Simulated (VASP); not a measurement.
**TiO2: single point with PBE+D3(BJ)+U**

Crystal: TiO2.

```
Ti O
1.0
     1.52319    0.87941    4.39115
    -1.52319    0.87941    4.39115
     0.00000   -1.75883    4.39115
Ti O
1 2
Cartesian
  0.0000 0.0000 0.0000
  0.0000 0.0000 7.9272
  0.0000 0.0000 5.2462
```

```json
{
  "Program": "VASP 6.6.1",
  "Task": "single point",
  "Functional": "PBE",
  "Dispersion": "D3(BJ)",
  "Potentials or basis": "VASP PAW PBE potentials, release 64 (Ti_sv, O)",
  "Cutoff": "520 eV",
  "k mesh": "12 × 12 × 12",
  "Occupations": "gaussian, width 0.05 eV",
  "Spin": "no spin polarisation",
  "Hubbard terms": "Ti d U = 4.0 eV"
}
```

The pressure is 12.5 GPa, the largest force is 1.769 eV/Å and the band gap on the k mesh is 2.78 eV (least direct gap 3.17 eV). The dispersion energy per atom is -0.213 eV.

Forces on the atoms (eV/Å):
```
Ti   0.000  0.000  0.000
O    0.000  0.000 -1.769
O    0.000  0.000  1.769
```

Stress tensor (GPa, compression positive):
```
 9.14  0.00  0.00
 0.00  9.14  0.00
 0.00  0.00 19.19
```

Levels at points of the mesh, in eV from the valence-band top:
```
           k point  band 9  band 10  band 11  band 12  band 13  band 14  band 15  band 16
(0.00, 0.00, 0.00)   -4.55    -0.89    -0.89    -0.40     2.78     2.78     4.37     6.93
(0.50, 0.00, 0.00)   -3.35    -2.14    -1.50    -1.27     3.02     3.69     3.75     5.80
(0.50, 0.50, 0.00)   -3.30    -2.29    -2.18    -0.60     3.15     3.63     3.70     5.61
(0.50, 0.50, 0.50)   -3.22    -2.07    -0.74    -0.74     2.80     2.80     4.62     6.83
```

Eigenvalues of the final occupation matrices:
```csv
site,spin,trace,eigenvalues
site 1 d,1,0.83,0.09 0.09 0.09 0.27 0.27
site 1 d,2,0.83,0.09 0.09 0.09 0.27 0.27
```

It took 4 min on 1 thread of Intel(R) Xeon(R) 6975P-C (Granite Rapids) (shared host), peak memory 0.29 GiB.

Caveat: the stress differs along the axes, from 9 to 19 GPa; forces of over 1 eV/Å act on the atoms, so gaps and moduli don't describe the material at rest. A k mesh can miss the band edges.
